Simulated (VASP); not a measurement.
# GaP (gw) (Imm2) in VASP: single point with PBEsol

Aim: the single point of GaP (gw) with PBEsol.

Everything below comes from runs of VASP 6.6.1. Logs are shortened: lines on timing, memory, paths and dates and some standing lists are left out, and cuts for length are marked.

## Step 1: The cell of the first run

The structure is orthorhombic, space group Imm2 (No. 44). The conventional cell has a = 3.807 Å, b = 3.847 Å, c = 5.462 Å, α = 90.00°, β = 90.00°, γ = 90.00°. Ga (site symmetry mm2) has 4 P at 2.35 Å within 3.1 Å. P (site symmetry mm2) has 4 Ga at 2.35 Å within 3.1 Å.

## Step 2: Single point, PBEsol

File INCAR:

```
SYSTEM = GaP
ALGO     = Normal         ! electronic algorithm
EDIFF    = 1E-6           ! SCF threshold, eV
ENCUT    = 500            ! plane-wave cutoff, eV
GGA      = PS             ! functional
GGA_COMPAT= .FALSE.      
ISIF     = 2              ! what is computed and relaxed
ISMEAR   = 0              ! smearing method
LASPH    = .TRUE.         ! aspherical terms in the spheres
LCHARG   = .TRUE.         ! write CHGCAR
LELF     = .TRUE.         ! ELF
LREAL    = .FALSE.        ! projectors in reciprocal space
LVHAR    = .TRUE.       
LWAVE    = .FALSE.        ! write WAVECAR
NBANDS   = 16             ! bands
NELM     = 120            ! most SCF steps
PREC     = Accurate       ! precision mode
SIGMA    = 0.01           ! smearing width, eV
```

File KPOINTS:

```
k-points
0
G
  4 4 4
  0 0 0
```

File POSCAR:

```
GaP
1.0
   -0.0138904123      2.7061331852      2.7312279073
    2.7061331852     -0.0138904123      2.7312279073
    2.6922427728      2.6922427728      0.0000000000
Ga P
1 1
Direct
   -0.0007490339     -0.0007490339      0.0007490339
    0.2507490339      0.2507490339      0.2492509661
```

Potentials or basis: VASP PAW PBE potentials, release 64 (Ga_d, P).

Run with:

```
> cat potpaw_PBE.64/Ga_d/POTCAR potpaw_PBE.64/P/POTCAR > POTCAR
> mpirun -np 1 vasp_std > vasp.out
```

OUTCAR:

```text
SYSTEM = GaP
   EDIFF = 1E-6
   ENCUT = 500
   GGA = PS
   ISIF = 2
   ISMEAR = 0
   LASPH = .TRUE.
   LREAL = .FALSE.
   NELM = 120
   PREC = Accurate

 ion  position               nearest neighbor table
   1  0.999  0.999  0.001-   2 2.35   2 2.35   2 2.35   2 2.35
   2  0.251  0.251  0.249-   1 2.35   1 2.35   1 2.35   1 2.35

  LATTYP: Found a body centered orthorhombic cell.
 ALAT       =     3.8074062425
 B/A-ratio  =     1.0103188408
 C/A-ratio  =     1.4346921412

  Lattice vectors:

 A1 = (   0.0138904123,  -2.7061331852,  -2.7312279073)
 A2 = (  -0.0138904124,   2.7061331851,  -2.7312279073)
 A3 = (   2.7061331852,  -0.0138904123,   2.7312279073)

Analysis of symmetry for initial positions (statically):
=====================================================================
 Subroutine PRICEL returns:
 Original cell was already a primitive cell.

 Routine SETGRP: Setting up the symmetry group for a
 body centered orthorhombic supercell.

 Subroutine GETGRP returns: Found  4 space group operations
 (whereof  4 operations were pure point group operations)
 out of a pool of  8 trial point group operations.

The static configuration has the point symmetry C_2v.

Analysis of symmetry for dynamics (positions and initial velocities):
=====================================================================
 Subroutine PRICEL returns:
 Original cell was already a primitive cell.

 Routine SETGRP: Setting up the symmetry group for a
 body centered orthorhombic supercell.

 Subroutine GETGRP returns: Found  4 space group operations
 (whereof  4 operations were pure point group operations)
 out of a pool of  8 trial point group operations.

The dynamic configuration has the point symmetry C_2v.

 Subroutine INISYM returns: Found  4 space group operations
 (whereof  4 operations are pure point group operations),
 and found     1 'primitive' translations

----------------------------------------------------------------------------------------

                                     Primitive cell

  volume of cell :      40.0014

  direct lattice vectors                    reciprocal lattice vectors
    -0.013890412  2.706133185  2.731227907    -0.183821935  0.183821935  0.183067842
     2.706133185 -0.013890412  2.731227907     0.183821935 -0.183821935  0.183067842
     2.692242773  2.692242773  0.000000000     0.185718764  0.185718764 -0.183067842

  length of vectors
     3.844860939  3.844860939  3.807406242     0.317954151  0.317954151  0.320151142

  position of ions in fractional coordinates (direct lattice)
     0.999250966  0.999250966  0.000749034
     0.250749034  0.250749034  0.249250966

  ion indices of the primitive-cell ions
   primitive index   ion index
                 1           1
                 2           2

----------------------------------------------------------------------------------------

 KPOINTS: k-points

Automatic generation of k-mesh.
 Grid dimensions read from file:
 generate k-points for:    4    4    4

 Generating k-lattice:

  Cartesian coordinates                     Fractional coordinates (reciprocal lattice)
    -0.045955484  0.045955484  0.045766961     0.250000000 -0.000000000  0.000000000
     0.045955484 -0.045955484  0.045766961    -0.000000000  0.250000000  0.000000000
     0.046429691  0.046429691 -0.045766961    -0.000000000 -0.000000000  0.250000000

  Length of vectors
     0.079488538  0.079488538  0.080037785

  Shift w.r.t. Gamma in fractional coordinates (k-lattice)
     0.000000000  0.000000000  0.000000000

 Subroutine IBZKPT returns following result:
 ===========================================

 Found     18 irreducible k-points:

 Following reciprocal coordinates:
            Coordinates               Weight
  0.000000  0.000000  0.000000      1.000000
  0.250000  0.000000  0.000000      4.000000
  0.500000  0.000000  0.000000      2.000000
  0.250000  0.250000  0.000000      2.000000
  0.500000  0.250000  0.000000      4.000000
 -0.250000  0.250000  0.000000      2.000000
[... 10 lines left out ...]
  0.250000  0.250000  0.500000      2.000000
 -0.250000  0.250000  0.500000      2.000000
   k-points           NKPTS =     18   k-points in BZ     NKDIM =     18   number of bands    NBANDS=     16
   number of dos      NEDOS =    301   number of ions     NIONS =      2
   total plane-waves  NPLWV =  21952
   dimension x,y,z NGX =    28 NGY =   28 NGZ =   28
   dimension x,y,z NGXF=    56 NGYF=   56 NGZF=   56
   ions per type =               1   1
   NGX,Y,Z   is equivalent  to a cutoff of  12.11, 12.11, 12.23 a.u.
   NGXF,Y,Z  is equivalent  to a cutoff of  24.21, 24.21, 24.45 a.u.
 SYSTEM =  GaP
   PREC   = accura    normal or accurate (medium, high low for compatibility)
   ISTART =      0    job   : 0-new  1-cont  2-samecut
   ICHARG =      2    charge: 1-file 2-atom 10-const
   ISPIN  =      1    spin polarized calculation?
   LNONCOLLINEAR =      F non collinear calculations
   LSORBIT =      F    spin-orbit coupling
   LASPH  =      T    aspherical Exc in radial PAW
   ENCUT  =  500.0 eV  36.75 Ry    6.06 a.u.   7.01  7.01  6.94*2*pi/ulx,y,z
   NELM   =    120;   NELMIN=  2; NELMDL= -5     # of ELM steps
   EDIFF  = 0.1E-05   stopping-criterion for ELM
   LREAL  =      F    real-space projection
   EDIFFG = 0.1E-04   stopping-criterion for IOM
   NSW    =      0    number of steps for IOM
   IBRION =     -1    ionic relax: 0-MD 1-quasi-New 2-CG
   NFREE  =      0    steps in history (QN), initial steepest desc. (CG)
   ISIF   =      2    stress and relaxation
   ISYM   =      2    0-nonsym 1-usesym 2-fastsym
   POTIM  = 0.5000    time-step for ionic-motion
   TEBEG  =    0.0;   TEEND  =   0.0 temperature during run
   PSTRESS=    0.0 pullay stress
   NELECT =      18.0000    total number of electrons
   NUPDOWN=      -1.0000    fix difference up-down
   EMIN   =  10.00;   EMAX   =-10.00  energy-range for DOS
   EFERMI =   0.00;   METHOD = LEGACY
   ISMEAR =     0;   SIGMA  =   0.01  broadening in eV -4-tet -1-fermi 0-gaus
   EFERMI_NEDOS =   21; number of points for ismear=-14 and -15
   IALGO  =     38    algorithm
   IMIX   =      4    mixing-type and parameters
     AMIX     =   0.40;   BMIX     =  1.00
     AMIX_MAG =   1.60;   BMIX_MAG =  1.00
  volume/ion in A,a.u.               =      20.00       134.97
  Fermi-wavevector in a.u.,A,eV,Ry     =   1.254510  2.370680 21.412779  1.573795
  Thomas-Fermi vector in A             =   2.388311
   LORBIT       =      0    0 simple, 1 ext, 2 COOP (PROOUT), +10 PAW based schemes
   GGA     = PS    functional components
   LHFCALC =     F    Hartree Fock is set to
   AEXX    =    0.0000 exact exchange contribution
   IVDW    =     0    specifies the selected vdW correction
   LEPSILON=     F    determine dielectric tensor
   LRPA    =     F    only Hartree local field effects (RPA)
 non-spin polarized calculation
 Gauss-broadening in eV      SIGMA  =   0.01
  energy-cutoff  :      500.00
  volume of cell :       40.00
 maximum number of plane-waves:      1025
   NGX = 13   NGY = 13   NGZ = 13

 number of electron      18.0000010 magnetization

 Free energy of the ion-electron system (eV)
  ---------------------------------------------------
  ext. energy  EPLUGINS =         0.00000000
  ---------------------------------------------------
  free energy    TOTEN  =        -9.76998319 eV

  energy without entropy =       -9.76998319  energy(sigma->0) =       -9.76998319

 E-fermi :   4.8843     XC(G=0): -10.0564

 val. band max:        4.8017146271   @ k =   0.0000   0.0000   0.0000
 cond. band min:       6.1778305145   @ k =   0.5000  -0.0000   0.5000
 fundamental gap:      1.3761158875
 Fermi energy:         4.8843169739

 k-point     1 :       0.0000    0.0000    0.0000
  band No.  band energies     occupation
      1      -9.8730      2.00000
      2      -9.8702      2.00000
      3      -9.8700      2.00000
      4      -9.7689      2.00000
      5      -9.7677      2.00000
      6      -7.8849      2.00000
[... 8 lines left out ...]
     15      14.4157      0.00000
     16      14.5900      0.00000

 k-point     2 :       0.2500    0.0000    0.0000
  band No.  band energies     occupation
      1      -9.9158      2.00000
      2      -9.8568      2.00000
      3      -9.8552      2.00000
      4      -9.7677      2.00000
      5      -9.7663      2.00000
      6      -7.0972      2.00000
[... 8 lines left out ...]
     15      13.7207      0.00000
     16      14.4815      0.00000

 k-point     3 :       0.5000    0.0000    0.0000
  band No.  band energies     occupation
      1      -9.9540      2.00000
      2      -9.8465      2.00000
      3      -9.8449      2.00000
      4      -9.7615      2.00000
      5      -9.7599      2.00000
      6      -5.7718      2.00000
[... 8 lines left out ...]
     15      16.3789      0.00000
     16      16.4382      0.00000

 k-point     4 :       0.2500    0.2500    0.0000
  band No.  band energies     occupation
      1      -9.9414      2.00000
      2      -9.8377      2.00000
      3      -9.8366      2.00000
      4      -9.7843      2.00000
      5      -9.7578      2.00000
      6      -6.8345      2.00000
[... 8 lines left out ...]
     15      15.5368      0.00000
     16      17.2677      0.00000
[... 210 lines left out ...]
 k-point    16 :       0.5000   -0.0000    0.5000
  band No.  band energies     occupation
      1      -9.9919      2.00000
      2      -9.8076      2.00000
      3      -9.8033      2.00000
      4      -9.8025      2.00000
      5      -9.7447      2.00000
      6      -4.7997      2.00000
[... 8 lines left out ...]
     15      17.1437      0.00000
     16      17.7215      0.00000

 k-point    17 :       0.2500    0.2500    0.5000
  band No.  band energies     occupation
      1      -9.9508      2.00000
      2      -9.8420      2.00000
      3      -9.8345      2.00000
      4      -9.7717      2.00000
      5      -9.7644      2.00000
      6      -5.9233      2.00000
[... 8 lines left out ...]
     15      15.9793      0.00000
     16      18.2032      0.00000

 k-point    18 :      -0.2500    0.2500    0.5000
  band No.  band energies     occupation
      1      -9.9716      2.00000
      2      -9.8315      2.00000
      3      -9.8091      2.00000
      4      -9.7858      2.00000
      5      -9.7578      2.00000
      6      -4.7019      2.00000
[... 8 lines left out ...]
     15      16.7541      0.00000
     16      18.6577      0.00000

------------------------ aborting loop because EDIFF is reached ----------------------------------------

  FORCE on cell =-STRESS in cart. coord.  units (eV):
  Direction    XX          YY          ZZ          XY          YZ          ZX
  --------------------------------------------------------------------------------------
  -------------------------------------------------------------------------------------
  Total        0.2628647      0.2628647      0.0848090      0.1711364      0.0000000      0.0000000
  in kB       10.5285350     10.5285350      3.3968585      6.8545385      0.0000000      0.0000000
  external PRESSURE =       8.1513095 kB  Pullay stress =       0.0000000 kB

 VOLUME and BASIS-vectors are now :
 -----------------------------------------------------------------------------
  energy-cutoff  :      500.00
  volume of cell :       40.00
      direct lattice vectors                 reciprocal lattice vectors
    -0.013890412  2.706133185  2.731227907    -0.183821935  0.183821935  0.183067842
     2.706133185 -0.013890412  2.731227907     0.183821935 -0.183821935  0.183067842
     2.692242773  2.692242773  0.000000000     0.185718764  0.185718764 -0.183067842

 POSITION                                       TOTAL-FORCE (eV/Angst)
 -----------------------------------------------------------------------------------
      2.69224      2.69224      5.45836         0.000000      0.000000      0.006717
      1.34612      1.34612      1.36971        -0.000000     -0.000000     -0.006717
 -----------------------------------------------------------------------------------
    total drift:                                0.000000      0.000000      0.000250

  FREE ENERGIE OF THE ION-ELECTRON SYSTEM (eV)
  ---------------------------------------------------
  free  energy   TOTEN  =        -9.7699831883 eV

  energy  without entropy=       -9.7699831883  energy(sigma->0) =       -9.76998319
```

Wall time 22 s (1 thread of Intel Xeon 8259CL, shared host); peak memory 0.16 GiB.

What came out:

```yaml
Free_energy: -9.7700 eV
Pressure: 0.8 GPa
Largest_force: 0.007 eV/Å
Band_gap_on_the_k_mesh: 1.38 eV, indirect (least direct gap 1.77 eV)
```

Forces on the atoms (eV/Å):
```
Ga   0.000  0.000  0.007
P    0.000  0.000 -0.007
```

Caveat: the k points lie up to 0.50 Å⁻¹ apart; the PAW data sets were made with another functional, which shifts forces and pressure a little.
